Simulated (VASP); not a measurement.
# TaGeW6 (Pm-3) in VASP: a series of runs

Runs on TaGeW6. Level: PBE. Tasks: single point.

Program: VASP 6.6.1. These are calculated values, not measurements. Logs are shortened: lines on timing, memory, paths and dates and some standing lists are left out, and cuts for length are marked.

### Step 1. The cell of the first run

It takes space group Pm-3 (No. 200, cubic). Conventional cell: a = 5.075 Å, b = 5.075 Å, c = 5.075 Å, α = 90.00°, β = 90.00°, γ = 90.00°. Within 3.7 Å of Ta (site symmetry m-3) lie 12 W at 2.84 Å. Within 3.7 Å of Ge (site symmetry m-3) lie 12 W at 2.83 Å. Within 3.3 Å of W (site symmetry mm2) lie 10 W at 2.52 to 3.11 Å and 2 Ge at 2.83 Å and 2 Ta at 2.84 Å.

The cell was generated, and may not be a known phase.

### Step 2. Single point, PBE

INCAR

```
SYSTEM = TaGeW6
PREC = Accurate
ENCUT = 500
EDIFF = 1E-6
ISMEAR = 0
SIGMA = 0.2
LREAL = .FALSE.
LASPH = .TRUE.
NELM = 120
ALGO = Normal
ISIF = 2
LWAVE = .FALSE.
LCHARG = .FALSE.
GGA = PE
NBANDS = 64
GGA_COMPAT = .FALSE.
```

KPOINTS

```
Automatic mesh
0
G
  3 3 3
  0 0 0
```

POSCAR

```
TaGeW6
1.0
    5.0751868861      0.0000000000      0.0000000000
    0.0000000000      5.0751868861      0.0000000000
    0.0000000000      0.0000000000      5.0751868861
Ta Ge W
1 1 6
Direct
    0.0000000000      0.0000000000      0.0000000000
    0.5000000000      0.5000000000      0.5000000000
    0.0000000000      0.5000000000      0.7477854135
    0.5000000000      0.2522145865      0.0000000000
    0.7477854135      0.0000000000      0.5000000000
    0.0000000000      0.5000000000      0.2522145865
    0.5000000000      0.7477854135      0.0000000000
    0.2522145865      0.0000000000      0.5000000000
```

Potentials or basis: VASP PAW PBE potentials, release 64 (Ta_pv, Ge_d, W_sv).

Run with:

```console
> cat potpaw_PBE.64/Ta_pv/POTCAR potpaw_PBE.64/Ge_d/POTCAR potpaw_PBE.64/W_sv/POTCAR > POTCAR
> mpirun -np 1 vasp_std > vasp.out
```

OUTCAR:

```text
SYSTEM = TaGeW6
   PREC = Accurate
   ENCUT = 500
   EDIFF = 1E-6
   ISMEAR = 0
   LREAL = .FALSE.
   LASPH = .TRUE.
   NELM = 120
   ISIF = 2
   GGA = PE

 ion  position               nearest neighbor table
   1  0.000  0.000  0.000-   3 2.84   4 2.84   5 2.84   6 2.84   7 2.84   8 2.84   5 2.84   8 2.84
                             3 2.84   6 2.84   4 2.84   7 2.84
   2  0.500  0.500  0.500-   3 2.83   4 2.83   5 2.83   6 2.83   7 2.83   8 2.83   4 2.83   7 2.83
                             5 2.83   8 2.83   3 2.83   6 2.83
   3  0.000  0.500  0.748-   6 2.52   6 2.56   2 2.83   2 2.83   1 2.84   1 2.84   7 3.11   8 3.11
                             5 3.11   5 3.11   8 3.11   4 3.11   4 3.11   7 3.11
   4  0.500  0.252  0.000-   7 2.52   7 2.56   2 2.83   2 2.83   1 2.84   1 2.84   8 3.11   5 3.11
                             5 3.11   8 3.11   6 3.11   3 3.11   3 3.11   6 3.11
   5  0.748  0.000  0.500-   8 2.52   8 2.56   2 2.83   2 2.83   1 2.84   1 2.84   7 3.11   3 3.11
                             4 3.11   4 3.11   7 3.11   6 3.11   3 3.11   6 3.11
   6  0.000  0.500  0.252-   3 2.52   3 2.56   2 2.83   2 2.83   1 2.84   1 2.84   8 3.11   4 3.11
                             5 3.11   5 3.11   8 3.11   7 3.11   4 3.11   7 3.11
   7  0.500  0.748  0.000-   4 2.52   4 2.56   2 2.83   2 2.83   1 2.84   1 2.84   6 3.11   8 3.11
                             3 3.11   5 3.11   8 3.11   5 3.11   3 3.11   6 3.11
   8  0.252  0.000  0.500-   5 2.52   5 2.56   2 2.83   2 2.83   1 2.84   1 2.84   7 3.11   4 3.11
                             4 3.11   7 3.11   3 3.11   3 3.11   6 3.11   6 3.11

  LATTYP: Found a simple cubic cell.
 ALAT       =     5.0751868861

  Lattice vectors:

 A1 = (   5.0751868861,   0.0000000000,   0.0000000000)
 A2 = (   0.0000000000,   5.0751868861,   0.0000000000)
 A3 = (   0.0000000000,   0.0000000000,   5.0751868861)

Analysis of symmetry for initial positions (statically):
=====================================================================
 Subroutine PRICEL returns:
 Original cell was already a primitive cell.

 Routine SETGRP: Setting up the symmetry group for a
 simple cubic supercell.

 Subroutine GETGRP returns: Found 24 space group operations
 (whereof 24 operations were pure point group operations)
 out of a pool of 48 trial point group operations.

The static configuration has the point symmetry T_h .

Analysis of symmetry for dynamics (positions and initial velocities):
=====================================================================
 Subroutine PRICEL returns:
 Original cell was already a primitive cell.

 Routine SETGRP: Setting up the symmetry group for a
 simple cubic supercell.

 Subroutine GETGRP returns: Found 24 space group operations
 (whereof 24 operations were pure point group operations)
[... 105 lines left out ...]
   NUPDOWN=      -1.0000    fix difference up-down
   EMIN   =  10.00;   EMAX   =-10.00  energy-range for DOS
   EFERMI =   0.00;   METHOD = LEGACY
   ISMEAR =     0;   SIGMA  =   0.20  broadening in eV -4-tet -1-fermi 0-gaus
   EFERMI_NEDOS =   21; number of points for ismear=-14 and -15
   IALGO  =     38    algorithm
   IMIX   =      4    mixing-type and parameters
     AMIX     =   0.40;   BMIX     =  1.00
     AMIX_MAG =   1.60;   BMIX_MAG =  1.00
  volume/ion in A,a.u.               =      16.34       110.27
  Fermi-wavevector in a.u.,A,eV,Ry     =   1.540866  2.911815 32.303890  2.374269
  Thomas-Fermi vector in A             =   2.646893
   LORBIT       =      0    0 simple, 1 ext, 2 COOP (PROOUT), +10 PAW based schemes
   GGA     = PE    functional components
   LHFCALC =     F    Hartree Fock is set to
   AEXX    =    0.0000 exact exchange contribution
   IVDW    =     0    specifies the selected vdW correction
   LEPSILON=     F    determine dielectric tensor
   LRPA    =     F    only Hartree local field effects (RPA)
 non-spin polarized calculation
 Gauss-broadening in eV      SIGMA  =   0.20
  energy-cutoff  :      500.00
  volume of cell :      130.72
 maximum number of plane-waves:      3346
 NGX is ok and might be reduce to    40
   NGX = 19   NGY = 19   NGZ = 19

 number of electron     108.9999981 magnetization

 Free energy of the ion-electron system (eV)
  ---------------------------------------------------
  ext. energy  EPLUGINS =         0.00000000
  ---------------------------------------------------
  free energy    TOTEN  =       -92.85762167 eV

  energy without entropy =      -92.68895330  energy(sigma->0) =      -92.77328749

 E-fermi :   9.9834     XC(G=0): -13.2405

 val. band max:        9.9399088048   @ k =   0.3333   0.0000   0.0000
 cond. band min:      10.0470571805   @ k =   0.3333   0.3333   0.3333
 fundamental gap:      0.1071483756
 Fermi energy:         9.9834316287

 k-point     1 :       0.0000    0.0000    0.0000
  band No.  band energies     occupation
      1     -63.9883      2.00000
      2     -63.9550      2.00000
      3     -63.9550      2.00000
      4     -63.8182      2.00000
      5     -63.8182      2.00000
      6     -63.8182      2.00000
[... 257 lines left out ...]
     63      12.4409      0.00000
     64      12.7411      0.00000

------------------------ aborting loop because EDIFF is reached ----------------------------------------

  FORCE on cell =-STRESS in cart. coord.  units (eV):
  Direction    XX          YY          ZZ          XY          YZ          ZX
  --------------------------------------------------------------------------------------
  -------------------------------------------------------------------------------------
  Total       -0.1754640     -0.1754640     -0.1754640      0.0000000     -0.0000000     -0.0000000
  in kB       -2.1505147     -2.1505147     -2.1505147      0.0000000     -0.0000000     -0.0000000
  external PRESSURE =      -2.1505147 kB  Pullay stress =       0.0000000 kB

 VOLUME and BASIS-vectors are now :
 -----------------------------------------------------------------------------
  energy-cutoff  :      500.00
  volume of cell :      130.72
      direct lattice vectors                 reciprocal lattice vectors
     5.075186886  0.000000000  0.000000000     0.197037079  0.000000000  0.000000000
     0.000000000  5.075186886  0.000000000     0.000000000  0.197037079  0.000000000
     0.000000000  0.000000000  5.075186886     0.000000000  0.000000000  0.197037079

 POSITION                                       TOTAL-FORCE (eV/Angst)
 -----------------------------------------------------------------------------------
      0.00000      0.00000      0.00000         0.000000     -0.000000      0.000000
      2.53759      2.53759      2.53759         0.000000     -0.000000      0.000000
      0.00000      2.53759      3.79515         0.000000     -0.000000     -0.060585
      2.53759      1.28004      0.00000        -0.000000      0.060585     -0.000000
      3.79515      0.00000      2.53759        -0.060585     -0.000000     -0.000000
      0.00000      2.53759      1.28004        -0.000000     -0.000000      0.060585
      2.53759      3.79515      0.00000         0.000000     -0.060585      0.000000
      1.28004      0.00000      2.53759         0.060585     -0.000000      0.000000
 -----------------------------------------------------------------------------------
    total drift:                                0.000000      0.000000      0.000000

  FREE ENERGIE OF THE ION-ELECTRON SYSTEM (eV)
  ---------------------------------------------------
  free  energy   TOTEN  =       -92.8576216715 eV

  energy  without entropy=      -92.6889533046  energy(sigma->0) =      -92.77328749
```

It took 54 s on 1 thread of Intel Xeon (Emerald Rapids), shared host; peak memory 0.25 GiB.

What came out:

```yaml
Free_energy: -92.8576 eV
Pressure: -0.2 GPa
Largest_force: 0.061 eV/Å
Band_gap_on_the_k_mesh: zero (an odd number of electrons rules out a gap without spin polarisation)
```

Forces on the atoms (eV/Å):
```
Ta   0.000  0.000  0.000
Ge   0.000  0.000  0.000
W    0.000  0.000 -0.061
W    0.000  0.061  0.000
W   -0.061  0.000  0.000
W    0.000  0.000  0.061
W    0.000 -0.061  0.000
W    0.061  0.000  0.000
```

Levels at points of the mesh, in eV from the Fermi level:
| k point | band 51 | band 52 | band 53 | band 54 | band 55 | band 56 | band 57 | band 58 |
| --- | --- | --- | --- | --- | --- | --- | --- | --- |
| (0.00, 0.00, 0.00) | -1.56 | -1.56 | 0.25 | 0.25 | 1.50 | 1.50 | 1.50 | 1.74 |

Caveat: the k points lie up to 0.41 Å⁻¹ apart, too coarse for converged energies and pressures of a metal; spin-orbit coupling is left out, which moves the levels of the heavy elements.

### Step 3. Single point, PBE

This run uses another cell than the first one, of 16.30 Å³/atom.

INCAR

```
SYSTEM = TaGeW6
ALGO     = Normal         ! electronic algorithm
EDIFF    = 1E-6           ! SCF threshold, eV
ENCUT    = 500            ! plane-wave cutoff, eV
GGA      = PE             ! functional
GGA_COMPAT= .FALSE.      
ISIF     = 2              ! what is computed and relaxed
ISMEAR   = 0              ! smearing method
LASPH    = .TRUE.         ! aspherical terms in the spheres
LCHARG   = .TRUE.         ! write CHGCAR
LELF     = .TRUE.         ! ELF
LREAL    = .FALSE.        ! projectors in reciprocal space
LVHAR    = .TRUE.       
LWAVE    = .FALSE.        ! write WAVECAR
NBANDS   = 64             ! bands
NELM     = 120            ! most SCF steps
PREC     = Accurate       ! precision mode
SIGMA    = 0.2            ! smearing width, eV
```

KPOINTS

```
k-points
0
G
  3 3 3
  0 0 0
```

POSCAR

```
TaGeW6
1.0
    5.0709863511      0.0000000000      0.0000000000
    0.0000000000      5.0709863511      0.0000000000
    0.0000000000      0.0000000000      5.0709863511
Ta Ge W
1 1 6
Direct
    0.5000000000      0.5000000000      0.5000000000
    0.0000000000      0.0000000000      0.0000000000
    0.0000000000      0.5000000000      0.7527434557
    0.5000000000      0.2472565443      0.0000000000
    0.7527434557      0.0000000000      0.5000000000
    0.0000000000      0.5000000000      0.2472565443
    0.5000000000      0.7527434557      0.0000000000
    0.2472565443      0.0000000000      0.5000000000
```

Potentials or basis: VASP PAW PBE potentials, release 64 (Ta_pv, Ge_d, W_sv).

Run with:

```console
> cat potpaw_PBE.64/Ta_pv/POTCAR potpaw_PBE.64/Ge_d/POTCAR potpaw_PBE.64/W_sv/POTCAR > POTCAR
> mpirun -np 1 vasp_std > vasp.out
```

Run time: 64 s. Hardware: 1 thread of Intel Xeon 8481C, shared host; peak memory 0.25 GiB.

It converged, with:

```
Free energy            : -92.8574 eV
Pressure               : 0.4 GPa
Largest force          : 0.019 eV/Å
Band gap on the k mesh : zero (an odd number of electrons rules out a gap without spin polarisation)
```

Forces on the atoms (eV/Å):
```
Ta   0.000  0.000  0.000
Ge   0.000  0.000  0.000
W    0.000  0.000 -0.019
W    0.000  0.019  0.000
W   -0.019  0.000  0.000
W    0.000  0.000  0.019
W    0.000 -0.019  0.000
W    0.019  0.000  0.000
```

Levels at points of the mesh, in eV from the Fermi level:
```csv
k point,band 50,band 51,band 52,band 53,band 54,band 55,band 56,band 57,band 58,band 59
"(0.00, 0.00, 0.00)",-2.14,-1.56,-1.56,0.26,0.26,1.50,1.50,1.50,1.75,1.75
```

Caveat: the k points lie up to 0.41 Å⁻¹ apart, too coarse for converged energies and pressures of a metal; spin-orbit coupling is left out, which moves the levels of the heavy elements.

The gap in the log of VASP goes by the Fermi energy; the results here count the filled bands.